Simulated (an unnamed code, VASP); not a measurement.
# Two plane-wave programs on Pb3Cl2

```
Pb Cl
1.0
     6.09208    0.00000    0.00000
    -3.04604    5.27590    0.00000
     0.00000    0.00000    8.32133
Pb Cl
3 2
Direct
  0.66953 0.66953 0.50000
  0.33047 0.00000 0.50000
  0.00000 0.33047 0.50000
  0.00000 0.00000 0.23529
  0.00000 0.00000 0.76471
```

Alike in both runs: functional PBE; k mesh 3 × 3 × 4; occupations gaussian, width 0.1 eV; no spin polarisation.

The unnamed code relaxed the structure, and its values are those at the end. VASP's run is a single point on that final structure, the one shown.

|  | VASP | unnamed code |
| --- | --- | --- |
| version | VASP 6.6.1 | unnamed code |
| potentials or method | VASP PAW PBE potentials, release 64 (Pb_d, Cl) | scalar-relativistic, plane waves, PAW |
| plane-wave cutoff (eV) | 520 | 420 |
| valence electrons in the cell | 56 | 56 |

|  | VASP | unnamed code | unnamed code less VASP |
| --- | --- | --- | --- |
| gap on the k mesh at the Fermi level (eV) | none | none | - |
| pressure (GPa) | 0.0 | 0.0 | +0.05 |

A gap of «none» marks a metal or a gap that the smearing closes.

The k mesh is coarse, so the values compare programs but aren't converged. Spin-orbit coupling is off throughout.

Cost of the runs:

- unnamed code: 124 s of wall time on 1 thread of an AMD EPYC 7B13 (Zen 3), started by `dft run input.yaml --threads 1 --pin off --max-ram 2560MiB --backend cpu --events-out ev --progress --plain --runs-dir out`.

Each run was timed once on a shared host, so it is rough. The unnamed code's time covers its whole relaxation, of 26 steps. The unnamed code was a development build.
